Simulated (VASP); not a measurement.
# BiTe3 (R3m) in VASP: settings compared

BiTe3 is run at these levels: LDA, PBE; tasks: single point.

All numbers are computed with VASP 6.6.1; they aren't measurements. Logs are shortened: lines on timing, memory, paths and dates and some standing lists are left out, and cuts for length are marked.

## Step 1: The cell of the first run

The structure is trigonal, space group R3m (No. 160). The conventional cell has a = 4.317 Å, b = 4.317 Å, c = 24.875 Å, α = 90.00°, β = 90.00°, γ = 120.00°. Bi (site symmetry 3m) has 7 Te at 3.18 to 4.21 Å and 6 Bi at 4.32 Å within 4.4 Å. Te (site symmetry 3m) has 3 Bi at 3.18 Å and 10 Te at 3.27 to 4.32 Å within 4.4 Å. Te (site symmetry 3m) has 3 Bi at 3.22 Å and 10 Te at 3.30 to 4.32 Å within 4.4 Å. Within 4.4 Å of Te (site symmetry 3m) lie 12 Te at 3.27 to 4.32 Å and 1 Bi at 4.21 Å.

## Step 2: Single point, LDA

File INCAR:

```
SYSTEM = BiTe3
PREC = Accurate
ENCUT = 500
EDIFF = 1E-6
ISMEAR = -1
SIGMA = 0.05
LREAL = .False.
LASPH = .True.
NELM = 120
ALGO = Normal
ISIF = 2
LWAVE = .False.
LCHARG = .False.
NBANDS = 24
GGA_COMPAT = .False.
```

File KPOINTS:

```
regular mesh
0
Gamma
  4 4 4
  0 0 0
```

File POSCAR:

```
BiTe3
1.0
    2.1583991894      1.2461523530      8.2915284248
   -2.1583991894      1.2461523530      8.2915284248
    0.0000000000     -2.4923047060      8.2915284248
Bi Te
1 3
Direct
    0.6074350000      0.6074350000      0.6074350000
    0.1948200000      0.1948200000      0.1948200000
    0.0227230000      0.0227230000      0.0227230000
    0.7765230000      0.7765230000      0.7765230000
```

Potentials or basis: VASP PAW LDA potentials, release 64 (Bi_d, Te).

Launch:

```console
> cat potpaw_LDA.64/Bi_d/POTCAR potpaw_LDA.64/Te/POTCAR > POTCAR
> mpirun -np 1 vasp_std > vasp.out
```

OUTCAR:

```text
SYSTEM = BiTe3
   PREC = Accurate
   ENCUT = 500
   EDIFF = 1E-6
   ISMEAR = -1
   LREAL = .False.
   LASPH = .True.
   NELM = 120
   ISIF = 2

 ion  position               nearest neighbor table
   1  0.607  0.607  0.607-   2 3.18   2 3.18   2 3.18   3 3.22   3 3.22   3 3.22
   2  0.195  0.195  0.195-   1 3.18   1 3.18   1 3.18   4 3.27   4 3.27   4 3.27
   3  0.023  0.023  0.023-   1 3.22   1 3.22   1 3.22   4 3.30   4 3.30   4 3.30
   4  0.777  0.777  0.777-   2 3.27   2 3.27   2 3.27   3 3.30   3 3.30   3 3.30

  LATTYP: Found a trigonal (rhomboedric) cell.
 ALAT       =     8.6580036017
 COS(alpha) =     0.8757037547

  Lattice vectors:

 A1 = (   2.1583991894,   1.2461523530,   8.2915284248)
 A2 = (  -2.1583991894,   1.2461523530,   8.2915284248)
 A3 = (   0.0000000000,  -2.4923047060,   8.2915284248)

Analysis of symmetry for initial positions (statically):
=====================================================================
 Subroutine PRICEL returns:
 Original cell was already a primitive cell.

 Routine SETGRP: Setting up the symmetry group for a
 trigonal (rhombohedral) supercell.

 Subroutine GETGRP returns: Found  6 space group operations
 (whereof  6 operations were pure point group operations)
 out of a pool of 12 trial point group operations.

The static configuration has the point symmetry C_3v.

Analysis of symmetry for dynamics (positions and initial velocities):
=====================================================================
 Subroutine PRICEL returns:
 Original cell was already a primitive cell.

 Routine SETGRP: Setting up the symmetry group for a
 trigonal (rhombohedral) supercell.

 Subroutine GETGRP returns: Found  6 space group operations
 (whereof  6 operations were pure point group operations)
 out of a pool of 12 trial point group operations.

The dynamic configuration has the point symmetry C_3v.

 Subroutine INISYM returns: Found  6 space group operations
 (whereof  6 operations are pure point group operations),
 and found     1 'primitive' translations

----------------------------------------------------------------------------------------

                                     Primitive cell

  volume of cell :     133.8101

  direct lattice vectors                    reciprocal lattice vectors
     2.158399189  1.246152353  8.291528425     0.231653163  0.133745016  0.040201675
[... 74 lines left out ...]
   LSORBIT =      F    spin-orbit coupling
   LASPH  =      T    aspherical Exc in radial PAW
   ENCUT  =  500.0 eV  36.75 Ry    6.06 a.u.  15.79 15.79 15.79*2*pi/ulx,y,z
   NELM   =    120;   NELMIN=  2; NELMDL= -5     # of ELM steps
   EDIFF  = 0.1E-05   stopping-criterion for ELM
   LREAL  =      F    real-space projection
   EDIFFG = 0.1E-04   stopping-criterion for IOM
   NSW    =      0    number of steps for IOM
   IBRION =     -1    ionic relax: 0-MD 1-quasi-New 2-CG
   NFREE  =      0    steps in history (QN), initial steepest desc. (CG)
   ISIF   =      2    stress and relaxation
   ISYM   =      2    0-nonsym 1-usesym 2-fastsym
   POTIM  = 0.5000    time-step for ionic-motion
   TEBEG  =    0.0;   TEEND  =   0.0 temperature during run
   PSTRESS=    0.0 pullay stress
   NELECT =      33.0000    total number of electrons
   NUPDOWN=      -1.0000    fix difference up-down
   EMIN   =  10.00;   EMAX   =-10.00  energy-range for DOS
   EFERMI =   0.00;   METHOD = LEGACY
   ISMEAR =    -1;   SIGMA  =   0.05  broadening in eV -4-tet -1-fermi 0-gaus
   EFERMI_NEDOS =   21; number of points for ismear=-14 and -15
   IALGO  =     38    algorithm
   IMIX   =      4    mixing-type and parameters
     AMIX     =   0.40;   BMIX     =  1.00
     AMIX_MAG =   1.60;   BMIX_MAG =  1.00
  volume/ion in A,a.u.               =      33.45       225.75
  Fermi-wavevector in a.u.,A,eV,Ry     =   1.026636  1.940061 14.340293  1.053982
  Thomas-Fermi vector in A             =   2.160539
   LORBIT       =      0    0 simple, 1 ext, 2 COOP (PROOUT), +10 PAW based schemes
   GGA     = CA    functional components
   LHFCALC =     F    Hartree Fock is set to
   AEXX    =    0.0000 exact exchange contribution
   IVDW    =     0    specifies the selected vdW correction
   LEPSILON=     F    determine dielectric tensor
   LRPA    =     F    only Hartree local field effects (RPA)
 non-spin polarized calculation
  energy-cutoff  :      500.00
  volume of cell :      133.81
 maximum number of plane-waves:      3415
   NGX = 31   NGY = 31   NGZ = 31

 number of electron      33.0000000 magnetization

 Free energy of the ion-electron system (eV)
  ---------------------------------------------------
  ext. energy  EPLUGINS =         0.00000000
  ---------------------------------------------------
  free energy    TOTEN  =       -15.71562946 eV

  energy without entropy =      -15.68703071  energy(sigma->0) =      -15.70133009

 E-fermi :   6.0430     XC(G=0):  -9.5755

 val. band max:        5.9662939880   @ k =   0.2500   0.2500   0.2500
 cond. band min:       6.0471892679   @ k =   0.5000   0.5000   0.2500
 fundamental gap:      0.0808952799
 Fermi energy:         6.0429538066

 k-point     1 :       0.0000    0.0000    0.0000
  band No.  band energies     occupation
      1     -16.8744      2.00000
      2     -16.8744      2.00000
      3     -16.8661      2.00000
      4     -16.8599      2.00000
      5     -16.8599      2.00000
      6      -7.2728      2.00000
[... 340 lines left out ...]
     23      11.6342      0.00000
     24      11.8154      0.00000

------------------------ aborting loop because EDIFF is reached ----------------------------------------

  FORCE on cell =-STRESS in cart. coord.  units (eV):
  Direction    XX          YY          ZZ          XY          YZ          ZX
  --------------------------------------------------------------------------------------
  -------------------------------------------------------------------------------------
  Total       -2.5373065     -2.5373065     -3.8475613      0.0000000      0.0000000      0.0000000
  in kB      -30.3804892    -30.3804892    -46.0688507      0.0000000      0.0000000      0.0000000
  external PRESSURE =     -35.6099431 kB  Pullay stress =       0.0000000 kB

 VOLUME and BASIS-vectors are now :
 -----------------------------------------------------------------------------
  energy-cutoff  :      500.00
  volume of cell :      133.81
      direct lattice vectors                 reciprocal lattice vectors
     2.158399189  1.246152353  8.291528425     0.231653163  0.133745016  0.040201675
    -2.158399189  1.246152353  8.291528425    -0.231653163  0.133745016  0.040201675
     0.000000000 -2.492304706  8.291528425     0.000000000 -0.267490032  0.040201675

 POSITION                                       TOTAL-FORCE (eV/Angst)
 -----------------------------------------------------------------------------------
      0.00000      0.00000     15.10969         0.000000      0.000000     -0.074291
      0.00000      0.00000      4.84607         0.000000     -0.000000      0.198369
      0.00000      0.00000      0.56523         0.000000      0.000000     -0.038911
      0.00000      0.00000     19.31569         0.000000      0.000000     -0.085167
 -----------------------------------------------------------------------------------
    total drift:                               -0.000000      0.000000      0.000830

  FREE ENERGIE OF THE ION-ELECTRON SYSTEM (eV)
  ---------------------------------------------------
  free  energy   TOTEN  =       -15.7156294650 eV

  energy  without entropy=      -15.6870307141  energy(sigma->0) =      -15.70133009
```

OSZICAR:

```text
N       E                     dE             d eps       ncg     rms          rms(c)
DAV:   1     0.243768367672E+03    0.24377E+03   -0.13655E+04   624   0.120E+03
DAV:   2     0.711688060415E+01   -0.23665E+03   -0.22529E+03   688   0.290E+02
DAV:   3    -0.150166859985E+02   -0.22134E+02   -0.21385E+02   816   0.961E+01
DAV:   4    -0.157468389374E+02   -0.73015E+00   -0.72933E+00   736   0.202E+01
DAV:   5    -0.157688882411E+02   -0.22049E-01   -0.22049E-01   960   0.317E+00    0.970E+00
DAV:   6    -0.157208782121E+02    0.48010E-01   -0.71097E-02   864   0.226E+00    0.609E+00
DAV:   7    -0.157166713266E+02    0.42069E-02   -0.42432E-02   760   0.108E+00    0.311E-01
DAV:   8    -0.157157157306E+02    0.95560E-03   -0.45209E-03   736   0.474E-01    0.229E-01
DAV:   9    -0.157156582027E+02    0.57528E-04   -0.65553E-04   824   0.173E-01    0.117E-01
DAV:  10    -0.157156304882E+02    0.27714E-04   -0.10465E-04   768   0.784E-02    0.368E-02
DAV:  11    -0.157156297852E+02    0.70300E-06   -0.16262E-05   784   0.290E-02    0.176E-02
DAV:  12    -0.157156294650E+02    0.32024E-06   -0.45219E-06   696   0.149E-02
   1 F= -.15715629E+02 E0= -.15701330E+02  d E =-.285988E-01
```

stdout:

```text
POSCAR found type information on POSCAR BiTe
 POSCAR found :  2 types and       4 ions
 scaLAPACK will be used
 LDA part: xc-table for (Slater(with rela. corr.)+CA(PZ))
 , standard interpolation
 POSCAR, INCAR and KPOINTS ok, starting setup
 FFT: planning ... GRIDC
 FFT: planning ... GRID_SOFT
 FFT: planning ... GRID
 WAVECAR not read
 entering main loop
```

It took 74 s on 1 thread of Intel Xeon 8481C, shared host; peak memory 0.41 GiB.

Results:

| Quantity | Value |
| --- | --- |
| Free energy | -15.7156 eV |
| Pressure | -3.6 GPa |
| Largest force | 0.198 eV/Å |
| Band gap on the k mesh | zero (an odd number of electrons rules out a gap without spin polarisation) |

Forces in eV/Å, atoms in the order of the input:
```
Bi   0.000  0.000 -0.074
Te   0.000  0.000  0.198
Te   0.000  0.000 -0.039
Te   0.000  0.000 -0.085
```

Stress tensor (GPa, compression positive):
```
-3.04  0.00  0.00
 0.00 -3.04  0.00
 0.00  0.00 -4.61
```

Levels at points of the mesh, in eV from the Fermi level:
```
           k point  band 13  band 14  band 15  band 16  band 17  band 18  band 19  band 20  band 21  band 22
(0.00, 0.00, 0.00)    -0.94    -0.94    -0.89    -0.43    -0.35    -0.35     1.56     1.56     2.60     3.66
(0.50, 0.00, 0.00)    -2.71    -2.36    -1.90    -0.81    -0.60     0.65     1.84     2.42     2.62     4.03
(0.50, 0.50, 0.00)    -3.34    -3.12    -1.45    -0.94     0.04     0.31     2.26     2.79     2.98     3.32
(0.50, 0.50, 0.50)    -1.80    -1.46    -1.46     0.13     0.13     1.06     1.45     1.45     1.51     4.76
```

Caveat: the k points lie up to 0.42 Å⁻¹ apart, too coarse for converged energies and pressures of a metal; spin-orbit coupling is left out, which moves the levels of the heavy elements; an odd number of electrons without spin polarisation forces a metal; a magnetic or distorted state may lie lower.

## Step 3: Single point, PBE

File INCAR:

```
SYSTEM = BiTe3
ALGO = Normal
EDIFF = 1E-6
ENCUT = 500
GGA = PE
GGA_COMPAT = .FALSE.
ISIF = 2
ISMEAR = -1
LASPH = .TRUE.
LCHARG = .FALSE.
LREAL = .FALSE.
LWAVE = .FALSE.
NBANDS = 24
NELM = 120
PREC = Accurate
SIGMA = 0.05
```

File KPOINTS:

```
k-points
0
G
  4 4 4
  0 0 0
```

POSCAR is that of step 2.

Potentials or basis: VASP PAW PBE potentials, release 64 (Bi_d, Te).

Launch:

```console
> cat potpaw_PBE.64/Bi_d/POTCAR potpaw_PBE.64/Te/POTCAR > POTCAR
> mpirun -np 1 vasp_std > vasp.out
```

It took 91 s on 1 thread of Intel Xeon 8481C, shared host; peak memory 0.53 GiB.

It converged, with:

```yaml
Free_energy: -13.1008 eV
Pressure: -0.2 GPa
Largest_force: 0.151 eV/Å
Band_gap_on_the_k_mesh: zero (an odd number of electrons rules out a gap without spin polarisation)
```

Forces on the atoms (eV/Å):
```
Bi   0.000  0.000 -0.062
Te   0.000  0.000  0.151
Te   0.000  0.000 -0.003
Te   0.000  0.000 -0.086
```

Stress tensor (GPa, compression positive):
```
 0.20  0.00  0.00
 0.00  0.20  0.00
 0.00  0.00 -0.90
```

Levels at points of the mesh, in eV from the Fermi level:
```
           k point  band 14  band 15  band 16  band 17  band 18  band 19  band 20  band 21
(0.00, 0.00, 0.00)    -0.98    -0.89    -0.39    -0.36    -0.36     1.58     1.58     2.63
(0.50, 0.00, 0.00)    -2.35    -1.92    -0.81    -0.60     0.63     1.85     2.45     2.65
(0.50, 0.50, 0.00)    -3.14    -1.48    -0.95     0.05     0.32     2.29     2.81     3.00
(0.50, 0.50, 0.50)    -1.49    -1.49     0.11     0.11     1.08     1.46     1.46     1.55
```

Caveat: the k points lie up to 0.42 Å⁻¹ apart, too coarse for converged energies and pressures of a metal; spin-orbit coupling is left out, which moves the levels of the heavy elements; an odd number of electrons without spin polarisation forces a metal; a magnetic or distorted state may lie lower.

The gap in the log of VASP goes by the Fermi energy; the results here count the filled bands.